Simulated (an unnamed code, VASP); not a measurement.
## Two plane-wave programs on Zn

```
Zn
1.0
     2.76567    0.00000    0.00000
    -1.38283    2.39514    0.00000
     0.00000    0.00000    8.94760
Zn
3
Direct
  0.00000 0.00000 0.50000
  0.66667 0.33333 0.24618
  0.66667 0.33333 0.75382
```

Alike in both runs: task single point; functional PBE; k mesh 6 × 6 × 2; occupations gaussian, width 0.1 eV; no spin polarisation.

|  | VASP | unnamed code |
| --- | --- | --- |
| version | VASP 6.6.1 | unnamed code |
| potentials or method | VASP PAW PBE potentials, release 64 (Zn), cutoff 500 eV | scalar-relativistic, plane waves, PAW |
| valence electrons in the cell | 36 | 36 |

|  | VASP | unnamed code | unnamed code less VASP |
| --- | --- | --- | --- |
| gap on the k mesh at the Fermi level (eV) | none | none | - |
| pressure (GPa) | -2.7 | -2.9 | -0.15 |
| traceless stress, the component that is largest in VASP (GPa) | 5.12 | 5.22 | +0.102 |
| rms of the force components (eV/Å) | 0.131 | 0.126 | -0.0049 |

Atom by atom the forces differ by 0.005 eV/Å (rms over components). A gap of «none» marks a metal or a gap that the smearing closes. The functional is the same, so the differences come from potentials, cutoffs and numerics.

The k mesh is coarse, so the values compare programs but aren't converged.

Time and hardware:

|  | VASP | unnamed code |
| --- | --- | --- |
| wall time | not given | 1.1 s |
| run on | 1 core | 2 threads |
| processor | AMD EPYC 7R13 | Arm Neoverse V1 |
| launch command | `mpirun -np 1 vasp_std > vasp.out` | `dft run input.yaml --threads 2 --pin off --max-ram 5120MiB --backend cpu --events-out ev --progress --plain --runs-dir out` |

Each run was timed once on a shared host, so it is rough. A time includes anything else that the run computed. The unnamed code was a development build.
